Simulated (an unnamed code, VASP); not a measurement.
# HfZrSe4: VASP beside the unnamed code

The input INCAR:

```
SYSTEM = HfZrSe4
PREC = Accurate
ENCUT = 500
EDIFF = 1E-7
ISMEAR = 0
SIGMA = 0.1
LREAL = .False.
LASPH = .True.
NELM = 120
ALGO = Normal
ISIF = 3
LWAVE = .False.
LCHARG = .False.
GGA = PE
IBRION = 2
NSW = 90
EDIFFG = -0.04
GGA_COMPAT = .False.
NELMIN = 4
KPAR = 8
```

Contents of KPOINTS:

```
Automatic mesh
0
Gamma
  4 4 4
  0 0 0
```

The input POSCAR:

```
HfZrSe4
1.0
   -2.9679444600      2.9679444600      3.7998847300
    2.9679444600     -2.9679444600      3.7998847300
    2.9679444600      2.9679444600     -3.7998847300
Zr Hf Se
1 1 4
Direct
    0.5000000000      0.5000000000      0.0000000000
    0.0000000000      0.0000000000      0.0000000000
    0.0344968100      0.0344968100      0.3366426200
    0.9655031900      0.3021458100      0.0000000000
    0.3021458100      0.9655031900      0.0000000000
    0.6978541900      0.6978541900      0.6633573800
```

Input for the unnamed code:

```yaml
crystal:
  lattice:
    - [-2.96794446, 2.96794446, 3.79988473]
    - [2.96794446, -2.96794446, 3.79988473]
    - [2.96794446, 2.96794446, -3.79988473]
  atoms:
    - { symbol: Zr, position: [0.5, 0.5, 0.0] }
    - { symbol: Hf, position: [0.0, 0.0, 0.0] }
    - { symbol: Se, position: [0.03449681, 0.03449681, 0.33664262] }
    - { symbol: Se, position: [0.96550319, 0.30214581, 0.0] }
    - { symbol: Se, position: [0.30214581, 0.96550319, 0.0] }
    - { symbol: Se, position: [0.69785419, 0.69785419, 0.66335738] }
basis:
  ecutwfc: 420
kpoints:
  mp_grid: { grid: [4, 4, 4] }
hamiltonian:
  xc: pbe
scf:
  occupations: { method: gaussian, width: 0.1 }
  lower_state_search: "off"
output:
  forces: true
  stress: true
  eigenvalues: true
relax:
  adjacent_minimum: "off"
  f_tol: 0.04
  max_steps: 70
  cell: { stress_tol: 0.4 }
```

Change from the starting cell: species swapped into the NaClO4 type (I-42m, No. 121).

Alike in both runs: task relaxation of cell and atoms; functional PBE; k mesh 4 × 4 × 4; occupations gaussian, width 0.1 eV; no spin polarisation.

|  | VASP | unnamed code |
| --- | --- | --- |
| version | VASP 6.6.1 | unnamed code |
| potentials or method | VASP PAW PBE potentials, release 64 (Zr_sv, Hf_pv, Se) | scalar-relativistic, plane waves, PAW |
| plane-wave cutoff (eV) | 500 | 420 |
| valence electrons in the cell | 46 | 102 |

|  | VASP | unnamed code | unnamed code less VASP |
| --- | --- | --- | --- |
| gap on the k mesh at the Fermi level, each at its own relaxed structure (eV) | 1.53 | 1.59 | +0.063 |
| relaxed volume (Å³/atom) | 33.07 | 36.10 | +3.034 |
| relaxed length of the cell vector where the two differ most in proportion (Å) | 7.273 | 7.802 | +0.5294 |

One of these differences is far larger than is usual between the two programs; its cause wasn't traced. VASP's potentials hold 46 valence electrons a cell and the unnamed code's 102, so a difference there can come from the potentials and not from the codes.

Neither program's run includes spin-orbit coupling. Noted on VASP's run: the volume moved by over 15 %.

Run times:

|  | VASP | unnamed code |
| --- | --- | --- |
| wall time | not given | 13 min |
| run on | 8 cores (one MPI rank each) | 1 thread |
| processor | Intel Xeon Platinum 8375C (Ice Lake) | Intel Xeon at 2.5 GHz (Skylake/Cascade Lake) |
| launch command | `mpirun -np 8 vasp_std > vasp.out` | `dft run input.yaml --threads 1 --pin off --max-ram 2560MiB --backend cpu --events-out ev --progress --plain --runs-dir out` |

Each time is that of a single run on a host shared with other jobs, which can slow it. The unnamed code's time covers its whole relaxation, of 30 steps. The unnamed code was a development build.
